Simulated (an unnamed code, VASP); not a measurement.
**TiAl in VASP and in the unnamed code**

Contents of INCAR:

```
SYSTEM = TiAl
  PREC = Accurate
  ENCUT = 520
  EDIFF = 1E-6
  ISMEAR = 0
  SIGMA = 0.15
  LREAL = .False.
  LASPH = .True.
  NELM = 100
  ALGO = Fast
  ISIF = 2
  LWAVE = .False.
  LCHARG = .True.
  GGA = PS
  LELF = .True.
  LVHAR = .True.
  NBANDS = 14
```

File KPOINTS:

```
regular mesh
0
Gamma
  16 16 16
  0 0 0
```

POSCAR

```
TiAl
1.0
    3.1811744159      0.0826279069      0.0826279069
    0.0826279069      3.1811744159      0.0826279069
    0.0826279069      0.0826279069      3.1811744159
Ti Al
1 1
Direct
    0.0000000000      0.0000000000      0.0000000000
    0.5000000000      0.5000000000      0.5000000000
```

Input for the unnamed code:

```yaml
crystal:
  lattice:
    - [3.1811744159, 0.0826279069, 0.0826279069]
    - [0.0826279069, 3.1811744159, 0.0826279069]
    - [0.0826279069, 0.0826279069, 3.1811744159]
  atoms:
    - { symbol: Ti, position: [0.0, 0.0, 0.0] }
    - { symbol: Al, position: [0.5, 0.5, 0.5] }
basis:
  ecutwfc: 420
kpoints:
  mp_grid: { grid: [16, 16, 16] }
hamiltonian:
  xc: pbesol
scf:
  occupations: { method: gaussian, width: 0.15 }
output:
  forces: true
  stress: true
  eigenvalues: true
```

Alike in both runs: task single point; functional PBEsol; k mesh 16 × 16 × 16; occupations gaussian, width 0.15 eV; no spin polarisation.

|  | VASP | unnamed code |
| --- | --- | --- |
| version | VASP 6.6.1 | unnamed code |
| potentials or method | VASP PAW PBE potentials, release 64 (Ti_sv, Al) | scalar-relativistic, plane waves, PAW |
| plane-wave cutoff (eV) | 520 | 420 |
| valence electrons in the cell | 15 | 15 |

The unnamed code gave:

```
gap on the k mesh at the Fermi level (eV)                     : none
pressure (GPa)                                                : -1.7
traceless stress, the component that is largest in VASP (GPa) : -2.40
```

Question: Estimate VASP's values.

Answer: gap on the k mesh at the Fermi level (eV): none; pressure (GPa): -1.7; traceless stress, the component that is largest in VASP (GPa): -2.42.

VASP's potentials were made for PBE, not for PBEsol. A gap of «none» marks a metal or a gap that the smearing closes. With one functional, cell and mesh, what is left measures potentials, basis and numerics.

How long it took:

|  | VASP | unnamed code |
| --- | --- | --- |
| wall time | not given | 7 s |
| run on | 1 core | 1 thread |
| processor | Intel Xeon 6975P-C (Granite Rapids) | Intel Xeon Platinum 8488C (Sapphire Rapids) |
| launch command | `mpirun -np 1 vasp_std > vasp.out` | `dft run input.yaml --threads 1 --pin off --max-ram 2560MiB --backend cpu --events-out ev --progress --plain --runs-dir out` |

Each time is that of a single run on a host shared with other jobs, which can slow it. A run may also have computed things that aren't shown. The unnamed code was a development build. These times show the scale of the cost.
